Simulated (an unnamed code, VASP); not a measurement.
**BaTiO3: VASP beside the unnamed code**

File INCAR:

```
PREC     = Accurate       # precision mode
ENCUT    = 520            # plane-wave cutoff, eV
EDIFF    = 1E-6           # SCF threshold, eV
ISMEAR   = -1             # smearing method
SIGMA    = 0.08           # smearing width, eV
LREAL    = False          # projectors in reciprocal space
LASPH    = True           # aspherical terms in the spheres
NELM     = 60             # most SCF steps
ALGO     = Normal         # electronic algorithm
ISIF     = 2              # what is computed and relaxed
LWAVE    = False          # write WAVECAR
LCHARG   = False          # write CHGCAR
GGA      = PS             # functional
NBANDS   = 28             # bands
```

The input KPOINTS:

```
regular mesh
0
Gamma
  7 7 7
```

File POSCAR:

```
BaTiO3
1.0
    3.9998000000      0.0599970000      0.0599970000
    0.0599970000      3.9998000000      0.0599970000
    0.0602700000      0.0602700000      4.0180000000
Ba Ti O
1 1 3
Direct
    0.0000000000      0.0000000000      0.0000000000
    0.5000000000      0.5000000000      0.4820000000
    0.5000000000      0.5000000000      0.0160000000
    0.5000000000      0.0000000000      0.5150000000
    0.0000000000      0.5000000000      0.5150000000
```

Input for the unnamed code:

```yaml
crystal:
  lattice:
    - [3.9998, 0.059997, 0.059997]
    - [0.059997, 3.9998, 0.059997]
    - [0.06027, 0.06027, 4.018]
  atoms:
    - { symbol: Ba, position: [0.0, 0.0, 0.0] }
    - { symbol: Ti, position: [0.5, 0.5, 0.482] }
    - { symbol: O, position: [0.5, 0.5, 0.016] }
    - { symbol: O, position: [0.5, 0.0, 0.515] }
    - { symbol: O, position: [0.0, 0.5, 0.515] }
kpoints:
  mp_grid: { grid: [7, 7, 7] }
  band_path:
    path:
      - [0.0, 0.0, 0.0]
      - [0.4857550193, -0.4857550193, 0.0]
      - [-0.4857550193, -0.5142449807, 0.0]
      - [-0.5, -0.5, 0.0]
      - [0.0, 0.0, 0.0]
      - [-0.5, -0.5, -0.5]
      - [-0.4715745629, -0.5284254371, -0.5]
      - [0.4715745629, -0.4715745629, -0.5]
      - [0.0, 0.0, -0.5]
    npoints: 5
scf:
  occupations: { method: fermi_dirac, width: 0.08 }
hamiltonian:
  xc: pbesol
  pseudopotentials: { kind: all_electron, lapw: { basis_error: 0.001 } }
output:
  forces: true
  stress: true
  eigenvalues: true
```

Change from the starting cell: equal xy, yz and zx shear strains of +3 %.

Alike in both runs: task single point; functional PBEsol; k mesh 7 × 7 × 7; occupations fermi-dirac, width 0.08 eV; no spin polarisation.

```csv
,VASP,unnamed code
version,VASP 6.6.1,unnamed code
potentials or method,"VASP PAW PBE potentials, release 64 (Ba_sv, Ti_sv, O), cutoff 520 eV","all-electron LAPW, scalar-relativistic"
```

|  | VASP | unnamed code | unnamed code less VASP |
| --- | --- | --- | --- |
| pressure (GPa) | -1.5 | -3.4 | -1.82 |
| traceless stress, the component that is largest in VASP (GPa) | -3.68 | -3.56 | +0.115 |
| rms of the force components (eV/Å) | 0.119 | 0.128 | +0.0090 |

VASP's potentials were made for PBE, not for PBEsol. Atom by atom the forces differ by 0.019 eV/Å (rms over components). The unnamed code ran all-electron here, and VASP with PAW potentials.

Neither program's run includes spin-orbit coupling.

Cost of the runs:

|  | VASP | unnamed code |
| --- | --- | --- |
| wall time | not given | 76 s |
| run on | 1 core | 2 threads |
| processor | Intel Xeon 6975P-C (Granite Rapids) | Intel Xeon 6975P-C (Granite Rapids) |
| launch command | `mpirun -np 1 vasp_std > vasp.out` | `dft run input.yaml --threads 2 --pin off --max-ram 8192MiB --backend cpu --events-out ev --progress --plain --runs-dir out` |

Each run was timed once on a host shared with other jobs, which can slow it. A run may also have computed things that aren't shown. The unnamed code was a development build.
